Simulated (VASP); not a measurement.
# RbZr2Si3 (P6/mmm) in VASP: a series of runs

Runs on RbZr2Si3. Level: PBE. Tasks: relaxation of cell and atoms, single point.

All numbers are computed with VASP 6.6.1; they aren't measurements. Logs are shortened: lines on timing, memory, paths and dates and some standing lists are left out, and cuts for length are marked.

**1. The cell of the first run**

Symmetry: P6/mmm, No. 191, hexagonal system. The conventional cell has a = 4.243 Å, b = 4.243 Å, c = 7.588 Å, α = 90.00°, β = 90.00°, γ = 120.00°. Rb (site symmetry 6/mmm) has 6 Si at 2.12 Å and 2 Zr at 2.76 Å within 2.8 Å. Zr (site symmetry 6mm) has 1 Zr at 2.08 Å and 1 Rb at 2.76 Å within 2.8 Å. Si (site symmetry mmm) has 4 Si at 2.12 Å and 2 Rb at 2.12 Å within 2.8 Å.

The cell was generated, and may not be a known phase.

**2. Relaxation of cell and atoms, PBE**

The input, INCAR:

```
ALGO = Normal
EDIFF = 1E-7
EDIFFG = -0.08
ENCUT = 500
GGA = PE
GGA_COMPAT = False
IBRION = 2
ISIF = 3
ISMEAR = 0
LASPH = True
LCHARG = False
LREAL = False
LWAVE = False
NELM = 120
NELMIN = 4
NSW = 36
PREC = Accurate
SIGMA = 0.2
```

The input, KPOINTS:

```
k-points
0
Gamma
  4 4 2
```

The input, POSCAR:

```
RbZr2Si3
1.0
    4.2432660900      0.0000000000      0.0000000000
   -2.1216330500      3.6747762300      0.0000000000
    0.0000000000      0.0000000000      7.5882560400
Rb Zr Si
1 2 3
Direct
    0.0000000000      0.0000000000      0.5000000000
    0.0000000000      0.0000000000      0.1367505200
    0.0000000000      0.0000000000      0.8632494800
    0.5000000000      0.0000000000      0.5000000000
    0.0000000000      0.5000000000      0.5000000000
    0.5000000000      0.5000000000      0.5000000000
```

Potentials or basis: VASP PAW PBE potentials, release 64 (Rb_sv, Zr_sv, Si).

Command:

```sh
> cat potpaw_PBE.64/Rb_sv/POTCAR potpaw_PBE.64/Zr_sv/POTCAR potpaw_PBE.64/Si/POTCAR > POTCAR
> mpirun -np 1 vasp_std > vasp.out
```

OUTCAR:

```text
EDIFF = 1E-7
   EDIFFG = -0.08
   ENCUT = 500
   GGA = PE
   IBRION = 2
   ISIF = 3
   ISMEAR = 0
   LASPH = True
   LREAL = False
   NELM = 120
   NELMIN = 4
   NSW = 36
   PREC = Accurate

 ion  position               nearest neighbor table
   1  0.000  0.000  0.500-   6 2.12   6 2.12   4 2.12   4 2.12   5 2.12   5 2.12   2 2.76   3 2.76
                             5 3.67   5 3.67   4 3.67   4 3.67   6 3.67   6 3.67   3 4.83   2 4.83
   2  0.000  0.000  0.137-   3 2.08   1 2.76   6 3.48   6 3.48   4 3.48   4 3.48   5 3.48   5 3.48
                             1 4.83
   3  0.000  0.000  0.863-   2 2.08   1 2.76   6 3.48   6 3.48   4 3.48   4 3.48   5 3.48   5 3.48
                             1 4.83
   4  0.500  0.000  0.500-   5 2.12   5 2.12   1 2.12   1 2.12   6 2.12   6 2.12   3 3.48   2 3.48
                             3 3.48   2 3.48   1 3.67   1 3.67
   5  0.000  0.500  0.500-   4 2.12   4 2.12   6 2.12   6 2.12   1 2.12   1 2.12   2 3.48   3 3.48
                             3 3.48   2 3.48   1 3.67   1 3.67
   6  0.500  0.500  0.500-   1 2.12   1 2.12   5 2.12   5 2.12   4 2.12   4 2.12   3 3.48   2 3.48
                             2 3.48   3 3.48   1 3.67   1 3.67

 -----------------------------------------------------------------------------
|                                                                             |
|           W    W    AA    RRRRR   N    N  II  N    N   GGGG   !!!           |
|           W    W   A  A   R    R  NN   N  II  NN   N  G    G  !!!           |
|           W    W  A    A  R    R  N N  N  II  N N  N  G       !!!           |
|           W WW W  AAAAAA  RRRRR   N  N N  II  N  N N  G  GGG   !            |
|           WW  WW  A    A  R   R   N   NN  II  N   NN  G    G                |
|           W    W  A    A  R    R  N    N  II  N    N   GGGG   !!!           |
|                                                                             |
|     The distance between some ions is very small. Please check the          |
|     nearest-neighbor list in the OUTCAR file.                               |
|     I HOPE YOU KNOW WHAT YOU ARE DOING!                                     |
|                                                                             |
 -----------------------------------------------------------------------------

  LATTYP: Found a hexagonal cell.
 ALAT       =     4.2432660900
 C/A-ratio  =     1.7883054890

  Lattice vectors:

 A1 = (   4.2432660900,   0.0000000000,   0.0000000000)
 A2 = (  -2.1216330500,   3.6747762300,   0.0000000000)
 A3 = (   0.0000000000,   0.0000000000,   7.5882560400)

Analysis of symmetry for initial positions (statically):
=====================================================================
 Subroutine PRICEL returns:
 Original cell was already a primitive cell.

 Routine SETGRP: Setting up the symmetry group for a
 hexagonal supercell.

 Subroutine GETGRP returns: Found 24 space group operations
 (whereof 24 operations were pure point group operations)
 out of a pool of 24 trial point group operations.

The static configuration has the point symmetry D_6h.

Analysis of symmetry for dynamics (positions and initial velocities):
=====================================================================
 Subroutine PRICEL returns:
 Original cell was already a primitive cell.

 Routine SETGRP: Setting up the symmetry group for a
 hexagonal supercell.

 Subroutine GETGRP returns: Found 24 space group operations
 (whereof 24 operations were pure point group operations)
 out of a pool of 24 trial point group operations.

The dynamic configuration has the point symmetry D_6h.

 Subroutine INISYM returns: Found 24 space group operations
 (whereof 24 operations are pure point group operations),
 and found     1 'primitive' translations

----------------------------------------------------------------------------------------

                                     Primitive cell

  volume of cell :     118.3241

  direct lattice vectors                    reciprocal lattice vectors
     4.243266090  0.000000000  0.000000000     0.235667521  0.136062707  0.000000000
    -2.121633050  3.674776230  0.000000000     0.000000000  0.272125413  0.000000000
     0.000000000  0.000000000  7.588256040     0.000000000  0.000000000  0.131782585

  length of vectors
     4.243266090  4.243266093  7.588256040     0.272125413  0.272125413  0.131782585

  position of ions in fractional coordinates (direct lattice)
     0.000000000  0.000000000  0.500000000
     0.000000000  0.000000000  0.136750520
     0.000000000  0.000000000  0.863249480
     0.500000000  0.000000000  0.500000000
     0.000000000  0.500000000  0.500000000
     0.500000000  0.500000000  0.500000000

  ion indices of the primitive-cell ions
   primitive index   ion index
                 1           1
                 2           2
                 3           3
                 4           4
                 5           5
                 6           6

----------------------------------------------------------------------------------------

 KPOINTS: k-points

Automatic generation of k-mesh.
 Grid dimensions read from file:
 generate k-points for:    4    4    2

 Generating k-lattice:

  Cartesian coordinates                     Fractional coordinates (reciprocal lattice)
     0.058916880  0.034015677  0.000000000     0.250000000  0.000000000  0.000000000
     0.000000000  0.068031353  0.000000000     0.000000000  0.250000000  0.000000000
     0.000000000  0.000000000  0.065891293     0.000000000  0.000000000  0.500000000

  Length of vectors
     0.068031353  0.068031353  0.065891293

  Shift w.r.t. Gamma in fractional coordinates (k-lattice)
     0.000000000  0.000000000  0.000000000

 Subroutine IBZKPT returns following result:
 ===========================================

 Found      8 irreducible k-points:

 Following reciprocal coordinates:
            Coordinates               Weight
  0.000000  0.000000  0.000000      1.000000
  0.250000  0.000000  0.000000      6.000000
  0.500000  0.000000  0.000000      3.000000
  0.250000  0.250000  0.000000      6.000000
  0.000000  0.000000  0.500000      1.000000
  0.250000  0.000000  0.500000      6.000000
  0.500000  0.000000  0.500000      3.000000
  0.250000  0.250000  0.500000      6.000000
   k-points           NKPTS =      8   k-points in BZ     NKDIM =      8   number of bands    NBANDS=     27
   number of dos      NEDOS =    301   number of ions     NIONS =      6
   total plane-waves  NPLWV =  57344
   dimension x,y,z NGX =    32 NGY =   32 NGZ =   56
   dimension x,y,z NGXF=    64 NGYF=   64 NGZF=  112
   ions per type =               1   2   3
   NGX,Y,Z   is equivalent  to a cutoff of  12.54, 12.54, 12.27 a.u.
   NGXF,Y,Z  is equivalent  to a cutoff of  25.07, 25.07, 24.54 a.u.
 SYSTEM =  unknown system
   PREC   = accura    normal or accurate (medium, high low for compatibility)
   ISTART =      0    job   : 0-new  1-cont  2-samecut
   ICHARG =      2    charge: 1-file 2-atom 10-const
   ISPIN  =      1    spin polarized calculation?
   LNONCOLLINEAR =      F non collinear calculations
   LSORBIT =      F    spin-orbit coupling
   LASPH  =      T    aspherical Exc in radial PAW
   ENCUT  =  500.0 eV  36.75 Ry    6.06 a.u.   7.74  7.74 13.84*2*pi/ulx,y,z
   NELM   =    120;   NELMIN=  4; NELMDL= -5     # of ELM steps
   EDIFF  = 0.1E-06   stopping-criterion for ELM
   LREAL  =      F    real-space projection
   EDIFFG = -.8E-01   stopping-criterion for IOM
   NSW    =     36    number of steps for IOM
   IBRION =      2    ionic relax: 0-MD 1-quasi-New 2-CG
   NFREE  =      1    steps in history (QN), initial steepest desc. (CG)
   ISIF   =      3    stress and relaxation
   ISYM   =      2    0-nonsym 1-usesym 2-fastsym
   POTIM  = 0.5000    time-step for ionic-motion
   TEBEG  =    0.0;   TEEND  =   0.0 temperature during run
   PSTRESS=    0.0 pullay stress
   NELECT =      45.0000    total number of electrons
   NUPDOWN=      -1.0000    fix difference up-down
   EMIN   =  10.00;   EMAX   =-10.00  energy-range for DOS
   EFERMI =   0.00;   METHOD = LEGACY
   ISMEAR =     0;   SIGMA  =   0.20  broadening in eV -4-tet -1-fermi 0-gaus
   EFERMI_NEDOS =   21; number of points for ismear=-14 and -15
   IALGO  =     38    algorithm
   IMIX   =      4    mixing-type and parameters
     AMIX     =   0.40;   BMIX     =  1.00
     AMIX_MAG =   1.60;   BMIX_MAG =  1.00
  volume/ion in A,a.u.               =      19.72       133.08
  Fermi-wavevector in a.u.,A,eV,Ry     =   1.186100  2.241404 19.141126  1.406833
  Thomas-Fermi vector in A             =   2.322280
   LORBIT       =      0    0 simple, 1 ext, 2 COOP (PROOUT), +10 PAW based schemes
   GGA     = PE    functional components
   LHFCALC =     F    Hartree Fock is set to
   AEXX    =    0.0000 exact exchange contribution
   IVDW    =     0    specifies the selected vdW correction
   LEPSILON=     F    determine dielectric tensor
   LRPA    =     F    only Hartree local field effects (RPA)
 conjugate gradient relaxation of ions
 non-spin polarized calculation
 Gauss-broadening in eV      SIGMA  =   0.20
  energy-cutoff  :      500.00
  volume of cell :      118.32
 maximum number of plane-waves:      3040
 NGX is ok and might be reduce to    32

--------------------------------------- Ionic step        1  -------------------------------------------

 number of electron      44.9999998 magnetization

 Free energy of the ion-electron system (eV)
  ---------------------------------------------------
  ext. energy  EPLUGINS =         0.00000000
  ---------------------------------------------------
  free energy    TOTEN  =        -6.48114554 eV

  energy without entropy =       -6.40658967  energy(sigma->0) =       -6.44386761

 E-fermi :   7.5183     XC(G=0): -10.1885

 val. band max:        7.4838416932   @ k =   0.0000   0.0000   0.5000
 cond. band min:       7.6201668002   @ k =   0.2500   0.2500   0.5000
 fundamental gap:      0.1363251070
 Fermi energy:         7.5183469107

 k-point     1 :       0.0000    0.0000    0.0000
  band No.  band energies     occupation
      1     -41.9993      2.00000
      2     -40.4833      2.00000
      3     -23.1727      2.00000
      4     -21.8324      2.00000
      5     -19.7390      2.00000
      6     -19.7390      2.00000
[... 342 lines left out ...]
  FREE ENERGIE OF THE ION-ELECTRON SYSTEM (eV)
  ---------------------------------------------------
  free  energy   TOTEN  =       -20.6378227729 eV

  energy  without entropy=      -20.4700676166  energy(sigma->0) =      -20.55394519

[... ionic steps 4 to 13 ...]

--------------------------------------- Ionic step       14  -------------------------------------------

 number of electron      45.0000005 magnetization

------------------------ aborting loop because EDIFF is reached ----------------------------------------
[... 75 lines left out ...]
--------------------------------------- Ionic step       16  -------------------------------------------

 number of electron      45.0000004 magnetization

 Free energy of the ion-electron system (eV)
  ---------------------------------------------------
  ext. energy  EPLUGINS =         0.00000000
  ---------------------------------------------------
  free energy    TOTEN  =       -21.24378862 eV

  energy without entropy =      -21.14948071  energy(sigma->0) =      -21.19663466

 E-fermi :   2.3889     XC(G=0):  -7.7145

 val. band max:        2.3345843895   @ k =   0.2500   0.0000   0.0000
 cond. band min:       2.3945948450   @ k =   0.0000   0.0000   0.5000
 fundamental gap:      0.0600104555
 Fermi energy:         2.3889474768

 k-point     1 :       0.0000    0.0000    0.0000
  band No.  band energies     occupation
      1     -47.0820      2.00000
      2     -46.4897      2.00000
      3     -26.2102      2.00000
      4     -25.1889      2.00000
      5     -25.1889      2.00000
      6     -24.7537      2.00000
[... 262 lines left out ...]
  FREE ENERGIE OF THE ION-ELECTRON SYSTEM (eV)
  ---------------------------------------------------
  free  energy   TOTEN  =       -21.2437886176 eV

  energy  without entropy=      -21.1494807076  energy(sigma->0) =      -21.19663466

 reached required accuracy - stopping structural energy minimisation
```

Run time: 8.5 min. Hardware: 1 thread of Intel Xeon (Emerald Rapids), shared host; peak memory 0.25 GiB.

Results:

```yaml
Free_energy: -21.2438 eV
Relaxed_volume: 37.03 Å³/atom
Relaxed_cell: a = 5.718 Å, b = 5.718 Å, c = 7.847 Å, α = 90.00°, β = 90.00°, γ = 120.00°
Space_group_after_relaxing_to_0.1_Å: P6/mmm (No. 191)
Energy_gained_by_relaxing: 2460.4 meV/atom
Ionic_steps: 16
Pressure_after_relaxing: 0.1 GPa
Largest_force_after_relaxing: 0.007 eV/Å
Band_gap_on_the_k_mesh: zero (an odd number of electrons rules out a gap without spin polarisation)
```

Forces on the atoms (eV/Å):
```
Rb   0.000  0.000  0.000
Zr   0.000  0.000 -0.007
Zr   0.000  0.000  0.007
Si   0.000  0.000  0.000
Si   0.000  0.000  0.000
Si   0.000  0.000  0.000
```

The path:
```tsv
step	energy change (eV)	largest force (eV/Å)	pressure (GPa)	volume (Å³)
1	0.0000	6.8057	61.79	118.32
2	-12.5655	2.0136	-4.16	294.96
3	-14.1567	1.0966	1.13	208.09
4	-14.2036	1.3944	-0.88	226.10
5	-14.2209	1.3252	-0.44	221.55
6	-14.5565	1.4605	-0.74	219.88
7	-12.9921	9.1251	5.44	212.69
8	-14.6152	1.4740	-0.65	219.13
9	-14.5604	0.6916	1.26	216.33
10	-14.6877	1.0489	-0.14	218.14
11	-14.6922	0.7946	0.12	217.78
12	-14.7145	0.9203	1.01	218.16
13	-14.7313	0.1889	0.61	218.02
14	-14.7588	0.2458	-0.11	222.59
15	-14.7614	0.1415	0.04	221.51
16	-14.7626	0.0070	0.07	222.17
```

Final structure:
```xyz
6
Lattice="5.7178 0.0000 0.0000 -2.8589 4.9518 0.0000 0.0000 0.0000 7.8469" Properties=species:S:1:pos:R:3 pbc="T T T"
Rb    5.7178    0.0000    3.9234
Zr    0.0000    0.0000    1.1585
Zr   -2.8589    4.9518    6.6884
Si    2.8589    0.0000    3.9234
Si    4.2884    2.4759    3.9234
Si    1.4295    2.4759    3.9234
```

Levels at points of the mesh, in eV from the Fermi level:
| k point | band 19 | band 20 | band 21 | band 22 | band 23 | band 24 | band 25 | band 26 |
| --- | --- | --- | --- | --- | --- | --- | --- | --- |
| (0.00, 0.00, 0.00) | -0.89 | -0.89 | -0.59 | -0.08 | -0.08 | 0.41 | 0.41 | 0.85 |
| (0.50, 0.00, 0.00) | -0.79 | -0.72 | -0.59 | -0.44 | -0.34 | 0.13 | 0.54 | 0.90 |
| (0.00, 0.00, 0.50) | -1.10 | -0.28 | -0.28 | 0.01 | 0.01 | 0.03 | 0.82 | 0.87 |
| (0.50, 0.00, 0.50) | -1.22 | -0.81 | -0.35 | 0.31 | 0.63 | 0.73 | 0.81 | 1.22 |

Caveat: the k points lie up to 0.40 Å⁻¹ apart in the final cell, too coarse for converged energies and pressures of a metal; the volume moved by over 15 % at a fixed basis, so the end points are rough; an odd number of electrons without spin polarisation forces a metal; a magnetic or distorted state may lie lower.

**3. Single point, PBE**

This run uses another cell than the first one, of 36.29 Å³/atom.

The input, INCAR:

```
ALGO = Normal
EDIFF = 1E-6
ENCUT = 500
GGA = PE
GGA_COMPAT = False
ISIF = 2
ISMEAR = 0
LASPH = True
LCHARG = False
LREAL = False
LWAVE = False
NBANDS = 32
NELM = 120
PREC = Accurate
SIGMA = 0.2
```

The input, KPOINTS:

```
k-points
0
Gamma
  5 5 2
```

The input, POSCAR:

```
RbZr2Si3
1.0
    4.7675078383      0.0000000000      0.0000000000
   -2.3837539192      4.1287829007      0.0000000000
    0.0000000000      0.0000000000     11.0615542255
Rb Zr Si
1 2 3
Direct
    0.0000000000      0.0000000000      0.5000000000
    0.3333333333      0.6666666667      0.0000000000
    0.6666666667      0.3333333333      0.0000000000
    0.0000000000      0.0000000000      0.2015460905
    0.0000000000      0.0000000000      0.7984539095
    0.0000000000      0.0000000000      0.0000000000
```

Potentials or basis: VASP PAW PBE potentials, release 64 (Rb_sv, Zr_sv, Si).

Command:

```sh
> cat potpaw_PBE.64/Rb_sv/POTCAR potpaw_PBE.64/Zr_sv/POTCAR potpaw_PBE.64/Si/POTCAR > POTCAR
> mpirun -np 1 vasp_std > vasp.out
```

Run time: 68 s. Hardware: 1 thread of Intel Xeon (Emerald Rapids), shared host; peak memory 0.35 GiB.

The run converged. Its results:

| Quantity | Value |
| --- | --- |
| Free energy | -30.7923 eV |
| Pressure | 0.3 GPa |
| Largest force | 0.023 eV/Å |
| Band gap on the k mesh | zero (an odd number of electrons rules out a gap without spin polarisation) |

Forces on the atoms (eV/Å):
```
Rb   0.000  0.000  0.000
Zr   0.000  0.000  0.000
Zr   0.000  0.000  0.000
Si   0.000  0.000 -0.023
Si   0.000  0.000  0.023
Si   0.000  0.000  0.000
```

Stress tensor (GPa, compression positive):
```
0.20 0.00 0.00
0.00 0.20 0.00
0.00 0.00 0.49
```

Levels at points of the mesh, in eV from the Fermi level:
| k point | band 21 | band 22 | band 23 | band 24 | band 25 | band 26 |
| --- | --- | --- | --- | --- | --- | --- |
| (0.00, 0.00, 0.00) | -0.41 | -0.40 | -0.40 | 0.17 | 0.66 | 0.91 |
| (0.00, 0.00, 0.50) | -0.39 | -0.39 | -0.21 | -0.01 | 0.52 | 0.91 |

Caveat: an odd number of electrons without spin polarisation forces a metal; a magnetic or distorted state may lie lower.

The gap in the log of VASP goes by the Fermi energy; the results here count the filled bands.